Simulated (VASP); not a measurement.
# NiO (Fm-3m) in VASP: further runs, part 2 of 2

VASP 6.6.1. Earlier steps stand in the parts before.

## 4. Single point, PBEsol+U, non-collinear spin, typed start, spin-orbit coupling

Contents of INCAR:

```
PREC     = Accurate       # precision mode
ENCUT    = 600            # plane-wave cutoff, eV
EDIFF    = 1E-6           # SCF threshold, eV
ISMEAR   = 0              # smearing method
SIGMA    = 0.05           # smearing width, eV
LREAL    = False          # projectors in reciprocal space
LASPH    = True           # aspherical terms in the spheres
NELM     = 200            # most SCF steps
ALGO     = Normal         # electronic algorithm
ISIF     = 2              # what is computed and relaxed
LWAVE    = False          # write WAVECAR
LCHARG   = False          # write CHGCAR
MAGMOM   = 1.344 1.344 0 0 0 0 # initial moments
LORBIT   = 11             # projections on sites
LSORBIT  = True           # spin-orbit coupling
GGA_COMPAT= False        
LORBMOM  = True         
LMAXMIX  = 4              # l up to which the mixer works
LDAU     = True           # DFT+U
LDAUTYPE = 2            
LDAUL    = 2 -1           # shell
LDAUU    = 7.2 0          # U, eV
LDAUJ    = 0 0          
LDAUPRINT= 1            
GGA      = PS             # functional
NBANDS   = 28             # bands
```

Contents of KPOINTS:

```
Automatic mesh
0
Gamma
  10 10 10
```

Contents of POSCAR:

```
NiO
1.0
    0.0000000000      2.0913095126      2.0913095126
    2.0913095126      0.0000000000      2.0913095126
    2.0913095126      2.0913095126      0.0000000000
Ni O
1 1
Direct
    0.0000000000      0.0000000000      0.0000000000
    0.5000000000      0.5000000000      0.5000000000
```

Potentials or basis: VASP PAW PBE potentials, release 64 (Ni, O).

Launch:

```bash
cat potpaw_PBE.64/Ni/POTCAR potpaw_PBE.64/O/POTCAR > POTCAR
mpirun -np 1 vasp_ncl > vasp.out
```

OUTCAR:

```text
PREC = Accurate
   ENCUT = 600
   EDIFF = 1E-6
   ISMEAR = 0
   LREAL = False
   LASPH = True
   NELM = 200
   ISIF = 2
   LORBIT = 11
   LSORBIT = True
   GGA = PS

 ion  position               nearest neighbor table
   1  0.000  0.000  0.000-   2 2.09   2 2.09   2 2.09   2 2.09   2 2.09   2 2.09
   2  0.500  0.500  0.500-   1 2.09   1 2.09   1 2.09   1 2.09   1 2.09   1 2.09

  LATTYP: Found a face centered cubic cell.
 ALAT       =     4.1826190252

  Lattice vectors:

 A1 = (   0.0000000000,   2.0913095126,   2.0913095126)
 A2 = (   2.0913095126,   0.0000000000,   2.0913095126)
 A3 = (   2.0913095126,   2.0913095126,   0.0000000000)

Analysis of symmetry for initial positions (statically):
=====================================================================
 Subroutine PRICEL returns:
 Original cell was already a primitive cell.

 Routine SETGRP: Setting up the symmetry group for a
 face centered cubic supercell.

 Subroutine GETGRP returns: Found 48 space group operations
 (whereof 48 operations were pure point group operations)
 out of a pool of 48 trial point group operations.

The static configuration has the point symmetry O_h .

[... 1057 lines left out ...]
     0.0000000     0.0000000     0.0000000     0.0000000     0.0000000     0.0000000     0.0000000
     0.0000000     0.0000000     0.0000000     0.0000000     0.0000000     0.0000000     0.0000000
     0.0000000     0.0000000     0.0000000     0.0000000     0.0000000     0.0000000     0.0000000
     0.0000000     0.0000000     0.0000000     0.0000000     0.0000000     0.0000000     0.0000000

 Ion:    2  E_soc:     -0.0000416
 l=   1
     0.0000000    -0.0000047    -0.0000113
    -0.0000047     0.0000000    -0.0000047
    -0.0000113    -0.0000047     0.0000000
 l=   2
     0.0000000     0.0000000     0.0000000     0.0000000     0.0000000
     0.0000000     0.0000000     0.0000000     0.0000000     0.0000000
     0.0000000     0.0000000     0.0000000     0.0000000     0.0000000
     0.0000000     0.0000000     0.0000000     0.0000000     0.0000000
     0.0000000     0.0000000     0.0000000     0.0000000     0.0000000
 l=   3
     0.0000000     0.0000000     0.0000000     0.0000000     0.0000000     0.0000000     0.0000000
     0.0000000     0.0000000     0.0000000     0.0000000     0.0000000     0.0000000     0.0000000
     0.0000000     0.0000000     0.0000000     0.0000000     0.0000000     0.0000000     0.0000000
     0.0000000     0.0000000     0.0000000     0.0000000     0.0000000     0.0000000     0.0000000
     0.0000000     0.0000000     0.0000000     0.0000000     0.0000000     0.0000000     0.0000000
     0.0000000     0.0000000     0.0000000     0.0000000     0.0000000     0.0000000     0.0000000
     0.0000000     0.0000000     0.0000000     0.0000000     0.0000000     0.0000000     0.0000000

 total charge

# of ion       s       p       d       tot
------------------------------------------
    1        0.348   0.430   8.240   9.018
    2        1.537   3.462   0.000   4.999
--------------------------------------------------
tot          1.885   3.892   8.240  14.017

 magnetization (x)

# of ion       s       p       d       tot
------------------------------------------
    1        0.008   0.009   1.286   1.303
    2        0.011   0.098   0.000   0.109
--------------------------------------------------
tot          0.019   0.107   1.286   1.412

 magnetization (y)

# of ion       s       p       d       tot
------------------------------------------
    1        0.008   0.009   1.286   1.303
    2        0.011   0.098   0.000   0.109
--------------------------------------------------
tot          0.019   0.107   1.286   1.412

 magnetization (z)

# of ion       s       p       d       tot
------------------------------------------
    1        0.000   0.000   0.000   0.000
    2        0.000   0.000   0.000   0.000
--------------------------------------------------
tot          0.000   0.000   0.000   0.000
```

It took 8.5 min on 1 thread of Intel Xeon 8259CL, shared host; peak memory 0.39 GiB.

What came out:

| Property | Result |
| --- | --- |
| Free energy | -10.8664 eV |
| Pressure | -9.7 GPa |
| Net moment | 1.99 μB per cell |
| Valence electrons inside the program's atomic spheres | Ni 9.02; O 5.00 |

Moments on the atoms (μB; x, y, z):
```
Ni  1.30 1.30 0.00
O   0.11 0.11 0.00
```

Caveat: the cell stands under tension; the PAW data sets were made with another functional, which shifts forces and pressure a little; a cell with one magnetic atom can't hold antiferromagnetic order, which such compounds often take.

## 5. Single point, PBEsol+U, non-collinear spin, typed start, spin-orbit coupling

Contents of INCAR:

```
SYSTEM = NiO
PREC = Accurate ; ENCUT = 700
EDIFF = 1E-6 ; ISMEAR = 0
SIGMA = 0.05 ; LREAL = .False.
LASPH = .True. ; NELM = 200
ALGO = Normal ; ISIF = 2
LWAVE = .False. ; LCHARG = .False.
MAGMOM = 0 0 1.9 0 0 0 ; LORBIT = 11
LSORBIT = .True. ; GGA_COMPAT = .False.
LORBMOM = .True. ; LMAXMIX = 4
LDAU = .True. ; LDAUTYPE = 2
LDAUL = 2 -1 ; LDAUU = 7.2 0
LDAUJ = 0 0 ; LDAUPRINT = 1
GGA = PS ; NBANDS = 36
```

Contents of KPOINTS:

```
regular mesh
0
Gamma
  10 10 10
  0 0 0
```

POSCAR is that of step 4.

Potentials or basis: VASP PAW PBE potentials, release 64 (Ni_sv_GW, O).

Launch:

```bash
cat potpaw_PBE.64/Ni_sv_GW/POTCAR potpaw_PBE.64/O/POTCAR > POTCAR
mpirun -np 1 vasp_ncl > vasp.out
```

Wall time 16 min (1 thread of Intel Xeon Platinum 8259CL at 2.50GHz (Skylake/Cascade Lake), shared host); peak memory 0.41 GiB.

It converged, with:

| Property | Result |
| --- | --- |
| Free energy | -10.7563 eV |
| Pressure | 0.5 GPa |
| Net moment | 2.00 μB per cell |
| Valence electrons inside the program's atomic spheres | Ni 16.12; O 5.02 |

Moments on the atoms (μB; x, y, z):
```
Ni  0.00 0.00 1.80
O   0.00 0.00 0.16
```

Caveat: the PAW data sets were made with another functional, which shifts forces and pressure a little; a cell with one magnetic atom can't hold antiferromagnetic order, which such compounds often take.

## 6. Overview

| potentials or basis | spin | k mesh | cutoff (eV) | pressure (GPa) | moment (μB) |
| --- | --- | --- | --- | --- | --- |
| VASP PAW PBE potentials, release 64 (Ni, O) | collinear, ferromagnetic start | 6 × 6 × 6 | 600 | -9.8 | 2.00 |
| VASP PAW PBE potentials, release 64 (Ni, O) | non-collinear, typed start, SOC | 10 × 10 × 10 | 600 | -9.7 | 1.99 |
| VASP PAW PBE potentials, release 64 (Ni_sv_GW, O) | non-collinear, typed start, SOC | 10 × 10 × 10 | 700 | 0.5 | 2.00 |

Alike in all rows: task single point; level PBEsol+U; Ni d U = 7.2 eV; cell as given; smearing gaussian 0.05 eV.

Caveats: some runs use coarse meshes; the PAW data sets were made with another functional, which shifts forces and pressure a little; a cell with one magnetic atom can't hold antiferromagnetic order, which such compounds often take; the cell stands under tension (at least some runs).

Total energies depend on the potentials used, so only differences within one code and one set of settings carry meaning.
